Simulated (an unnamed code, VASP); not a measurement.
# One calculation of Sr2Ga2O3, two programs

```xyz
7
Lattice="4.0151 0.0000 0.0000 0.0000 4.0151 0.0000 0.0000 0.0000 8.0302" Properties=species:S:1:pos:R:3 pbc="T T T"
Sr    2.0075    2.0075    2.0075
Sr    2.0075    2.0075    6.0226
Ga    0.0000    0.0000    0.0000
Ga    0.0000    0.0000    4.0151
O     2.0075    0.0000    0.0000
O     0.0000    0.0000    2.0075
O     0.0000    0.0000    6.0226
```

Change from the starting cell: ordered vacancies on the anion sites of perovskite (Pmmm, No. 47).

Alike in both runs: task single point; functional PBE; k mesh 4 × 4 × 2; occupations gaussian, width 0.1 eV; no spin polarisation.

```csv
,VASP,unnamed code
version,VASP 6.6.1,unnamed code
potentials or method,"VASP PAW PBE potentials, release 64 (Sr_sv, Ga_d, O)","scalar-relativistic, plane waves, PAW"
plane-wave cutoff (eV),520,420
valence electrons in the cell,64,64
```

|  | VASP | unnamed code | unnamed code less VASP |
| --- | --- | --- | --- |
| gap on the k mesh at the Fermi level (eV) | none | none | - |
| pressure (GPa) | -2.5 | -2.8 | -0.32 |
| traceless stress, the component that is largest in VASP (GPa) | 7.77 | 7.61 | -0.161 |
| rms of the force components (eV/Å) | 0.274 | 0.277 | +0.0031 |

Atom by atom the forces differ by 0.003 eV/Å (rms over components). A gap of «none» marks a metal or a gap that the smearing closes.

The k mesh is coarse, so the values compare programs but aren't converged.

How long it took:

|  | VASP | unnamed code |
| --- | --- | --- |
| wall time | not given | 16 s |
| run on | 1 core | 1 thread |
| processor | virtual AMD Turin | AMD EPYC (Zen 3) |
| launch command | `mpirun -np 1 vasp_std > vasp.out` | `dft run input.yaml --threads 1 --pin off --max-ram 2560MiB --backend cpu --events-out ev --progress --plain --runs-dir out` |

Each run was timed once on a host shared with other jobs, which can slow it. A run may also have computed things that aren't shown. The unnamed code was a development build.
